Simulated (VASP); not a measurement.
# Ge (Ia-3) in VASP: single point with LDA

Aim: the single point of Ge with LDA.

Program: VASP 6.6.1. These are calculated values, not measurements. Logs are shortened: lines on timing, memory, paths and dates and some standing lists are left out, and cuts for length are marked.

**1. The cell of the first run**

Symmetry: Ia-3, No. 206, cubic system. Conventional cell: a = 6.968 Å, b = 6.968 Å, c = 6.968 Å, α = 90.00°, β = 90.00°, γ = 90.00°. Ge (site symmetry 3) has 4 Ge at 2.43 to 2.51 Å within 3.2 Å.

**2. Single point, LDA**

File INCAR:

```
ALGO = Normal
EDIFF = 1E-6
ENCUT = 500
GGA = CA
GGA_COMPAT = F
ISIF = 2
ISMEAR = 0
LASPH = T
LCHARG = F
LREAL = F
LWAVE = F
NBANDS = 66
NELM = 120
PREC = Accurate
SIGMA = 0.1
```

File KPOINTS:

```
k-points
0
Gamma
  4 4 4
```

File POSCAR:

```
Ge
1.0
   -3.4841702800      3.4841702800      3.4841702800
    3.4841702800     -3.4841702800      3.4841702800
    3.4841702800      3.4841702800     -3.4841702800
Ge
8
Direct
    0.5000000000      0.0000000000      0.7988990800
    0.7988990800      0.5000000000      0.0000000000
    0.0000000000      0.7988990800      0.5000000000
    0.7011009200      0.7011009200      0.7011009200
    0.5000000000      0.0000000000      0.2011009200
    0.2011009200      0.5000000000      0.0000000000
    0.0000000000      0.2011009200      0.5000000000
    0.2988990800      0.2988990800      0.2988990800
```

Potentials or basis: VASP PAW LDA potentials, release 64 (Ge_d).

Started as:

```bash
> cat potpaw_LDA.64/Ge_d/POTCAR > POTCAR
> mpirun -np 1 vasp_std > vasp.out
```

OUTCAR:

```text
EDIFF = 1E-6
   ENCUT = 500
   GGA = CA
   ISIF = 2
   ISMEAR = 0
   LASPH = T
   LREAL = F
   NELM = 120
   PREC = Accurate

 ion  position               nearest neighbor table
   1  0.500  0.000  0.799-   5 2.43   4 2.51   2 2.51   3 2.51
   2  0.799  0.500  0.000-   6 2.43   4 2.51   3 2.51   1 2.51
   3  0.000  0.799  0.500-   7 2.43   4 2.51   1 2.51   2 2.51
   4  0.701  0.701  0.701-   8 2.43   2 2.51   3 2.51   1 2.51
   5  0.500  0.000  0.201-   1 2.43   7 2.51   8 2.51   6 2.51
   6  0.201  0.500  0.000-   2 2.43   5 2.51   8 2.51   7 2.51
   7  0.000  0.201  0.500-   3 2.43   6 2.51   8 2.51   5 2.51
   8  0.299  0.299  0.299-   4 2.43   5 2.51   6 2.51   7 2.51

  LATTYP: Found a body centered cubic cell.
 ALAT       =     6.9683405600

  Lattice vectors:

 A1 = (  -3.4841702800,   3.4841702800,   3.4841702800)
 A2 = (   3.4841702800,  -3.4841702800,   3.4841702800)
 A3 = (   3.4841702800,   3.4841702800,  -3.4841702800)

Analysis of symmetry for initial positions (statically):
=====================================================================
 Subroutine PRICEL returns:
 Original cell was already a primitive cell.

 Routine SETGRP: Setting up the symmetry group for a
 body centered cubic supercell.

 Subroutine GETGRP returns: Found 24 space group operations
 (whereof  6 operations were pure point group operations)
 out of a pool of 48 trial point group operations.

The static configuration has the point symmetry S_6 .
 The point group associated with its full space group is T_h .

Analysis of symmetry for dynamics (positions and initial velocities):
=====================================================================
 Subroutine PRICEL returns:
 Original cell was already a primitive cell.

 Routine SETGRP: Setting up the symmetry group for a
 body centered cubic supercell.

 Subroutine GETGRP returns: Found 24 space group operations
 (whereof  6 operations were pure point group operations)
 out of a pool of 48 trial point group operations.

The dynamic configuration has the point symmetry S_6 .
 The point group associated with its full space group is T_h .

 Subroutine INISYM returns: Found 24 space group operations
 (whereof  6 operations are pure point group operations),
 and found     1 'primitive' translations

[... 89 lines left out ...]
   EDIFF  = 0.1E-05   stopping-criterion for ELM
   LREAL  =      F    real-space projection
   EDIFFG = 0.1E-04   stopping-criterion for IOM
   NSW    =      0    number of steps for IOM
   IBRION =     -1    ionic relax: 0-MD 1-quasi-New 2-CG
   NFREE  =      0    steps in history (QN), initial steepest desc. (CG)
   ISIF   =      2    stress and relaxation
   ISYM   =      2    0-nonsym 1-usesym 2-fastsym
   POTIM  = 0.5000    time-step for ionic-motion
   TEBEG  =    0.0;   TEEND  =   0.0 temperature during run
   PSTRESS=    0.0 pullay stress
   NELECT =     112.0000    total number of electrons
   NUPDOWN=      -1.0000    fix difference up-down
   EMIN   =  10.00;   EMAX   =-10.00  energy-range for DOS
   EFERMI =   0.00;   METHOD = LEGACY
   ISMEAR =     0;   SIGMA  =   0.10  broadening in eV -4-tet -1-fermi 0-gaus
   EFERMI_NEDOS =   21; number of points for ismear=-14 and -15
   IALGO  =     38    algorithm
   IMIX   =      4    mixing-type and parameters
     AMIX     =   0.40;   BMIX     =  1.00
     AMIX_MAG =   1.60;   BMIX_MAG =  1.00
  volume/ion in A,a.u.               =      21.15       142.71
  Fermi-wavevector in a.u.,A,eV,Ry     =   1.426795  2.696251 27.697964  2.035743
  Thomas-Fermi vector in A             =   2.547033
   LORBIT       =      0    0 simple, 1 ext, 2 COOP (PROOUT), +10 PAW based schemes
   GGA     = CA    functional components
   LHFCALC =     F    Hartree Fock is set to
   AEXX    =    0.0000 exact exchange contribution
   IVDW    =     0    specifies the selected vdW correction
   LEPSILON=     F    determine dielectric tensor
   LRPA    =     F    only Hartree local field effects (RPA)
 non-spin polarized calculation
 Gauss-broadening in eV      SIGMA  =   0.10
  energy-cutoff  :      500.00
  volume of cell :      169.18
 maximum number of plane-waves:      4388
 NGX is ok and might be reduce to    48

 number of electron     112.0000034 magnetization

 Free energy of the ion-electron system (eV)
  ---------------------------------------------------
  ext. energy  EPLUGINS =         0.00000000
  ---------------------------------------------------
  free energy    TOTEN  =       -40.57183777 eV

  energy without entropy =      -40.55965563  energy(sigma->0) =      -40.56574670

 E-fermi :   4.9944     XC(G=0): -10.7628

 val. band max:        4.9497663024   @ k =   0.5000   0.5000   0.2500
 cond. band min:       5.5684622996   @ k =   0.5000   0.5000   0.2500
 fundamental gap:      0.6186959972
 Fermi energy:         4.9943509646

 k-point     1 :       0.0000    0.0000    0.0000
  band No.  band energies     occupation
      1     -19.6834      2.00000
      2     -19.6737      2.00000
      3     -19.6737      2.00000
      4     -19.6737      2.00000
      5     -19.6540      2.00000
      6     -19.6540      2.00000
[... 541 lines left out ...]
     65       8.5312      0.00000
     66       9.3796      0.00000

------------------------ aborting loop because EDIFF is reached ----------------------------------------

  FORCE on cell =-STRESS in cart. coord.  units (eV):
  Direction    XX          YY          ZZ          XY          YZ          ZX
  --------------------------------------------------------------------------------------
  -------------------------------------------------------------------------------------
  Total       -2.3407093     -2.3407093     -2.3407093     -0.0000000     -0.0000000      0.0000000
  in kB      -22.1666446    -22.1666446    -22.1666446     -0.0000000     -0.0000000      0.0000000
  external PRESSURE =     -22.1666446 kB  Pullay stress =       0.0000000 kB

 VOLUME and BASIS-vectors are now :
 -----------------------------------------------------------------------------
  energy-cutoff  :      500.00
  volume of cell :      169.18
      direct lattice vectors                 reciprocal lattice vectors
    -3.484170280  3.484170280  3.484170280     0.000000000  0.143506189  0.143506189
     3.484170280 -3.484170280  3.484170280     0.143506189  0.000000000  0.143506189
     3.484170280  3.484170280 -3.484170280     0.143506189  0.143506189  0.000000000

 POSITION                                       TOTAL-FORCE (eV/Angst)
 -----------------------------------------------------------------------------------
      1.04142      4.52559     -1.04142        -0.061097     -0.061097      0.061097
     -1.04142      1.04142      4.52559         0.061097     -0.061097     -0.061097
      4.52559     -1.04142      1.04142        -0.061097      0.061097     -0.061097
      2.44275      2.44275      2.44275         0.061097      0.061097      0.061097
     -1.04142      2.44275      1.04142         0.061097      0.061097     -0.061097
      1.04142     -1.04142      2.44275        -0.061097      0.061097      0.061097
      2.44275      1.04142     -1.04142         0.061097     -0.061097      0.061097
      1.04142      1.04142      1.04142        -0.061097     -0.061097     -0.061097
 -----------------------------------------------------------------------------------
    total drift:                                0.000000      0.000000     -0.000000

  FREE ENERGIE OF THE ION-ELECTRON SYSTEM (eV)
  ---------------------------------------------------
  free  energy   TOTEN  =       -40.5718377681 eV

  energy  without entropy=      -40.5596556254  energy(sigma->0) =      -40.56574670
```

OSZICAR:

```text
N       E                     dE             d eps       ncg     rms          rms(c)
DAV:   1     0.139070278613E+04    0.13907E+04   -0.50309E+04  1224   0.460E+03
DAV:   2     0.236853345988E+03   -0.11538E+04   -0.11194E+04  1056   0.111E+03
DAV:   3    -0.150784628484E+02   -0.25193E+03   -0.24197E+03  1082   0.270E+02
DAV:   4    -0.401240125217E+02   -0.25046E+02   -0.24174E+02  1222   0.893E+01
DAV:   5    -0.410590239748E+02   -0.93501E+00   -0.92732E+00  1198   0.192E+01    0.611E+00
DAV:   6    -0.407186022105E+02    0.34042E+00   -0.43633E-01  1174   0.354E+00    0.335E+00
DAV:   7    -0.405720715203E+02    0.14653E+00   -0.31501E-01  1348   0.250E+00    0.374E-01
DAV:   8    -0.405716568276E+02    0.41469E-03   -0.50048E-02  1174   0.121E+00    0.192E-01
DAV:   9    -0.405718392587E+02   -0.18243E-03   -0.34297E-03  1212   0.284E-01    0.112E-01
DAV:  10    -0.405718365092E+02    0.27496E-05   -0.12095E-04  1272   0.552E-02    0.347E-02
DAV:  11    -0.405718379564E+02   -0.14472E-05   -0.13147E-05  1012   0.197E-02    0.359E-03
DAV:  12    -0.405718377681E+02    0.18827E-06   -0.12214E-06   706   0.682E-03
   1 F= -.40571838E+02 E0= -.40565747E+02  d E =-.121821E-01
```

Wall time 2.6 min (1 thread of Intel Xeon 8481C, shared host); peak memory 0.26 GiB.

Results:

| Property | Result |
| --- | --- |
| Free energy | -40.5718 eV |
| Pressure | -2.2 GPa |
| Largest force | 0.106 eV/Å |
| Band gap on the k mesh | zero (bands 56 and 57 overlap by 0.74 eV) |

Forces on the atoms (eV/Å):
```
Ge  -0.061 -0.061  0.061
Ge   0.061 -0.061 -0.061
Ge  -0.061  0.061 -0.061
Ge   0.061  0.061  0.061
Ge   0.061  0.061 -0.061
Ge  -0.061  0.061  0.061
Ge   0.061 -0.061  0.061
Ge  -0.061 -0.061 -0.061
```

Caveat: semilocal functionals underestimate gaps, and a narrow one can read as zero.

The gap in the log of VASP goes by the Fermi energy; the results here count the filled bands.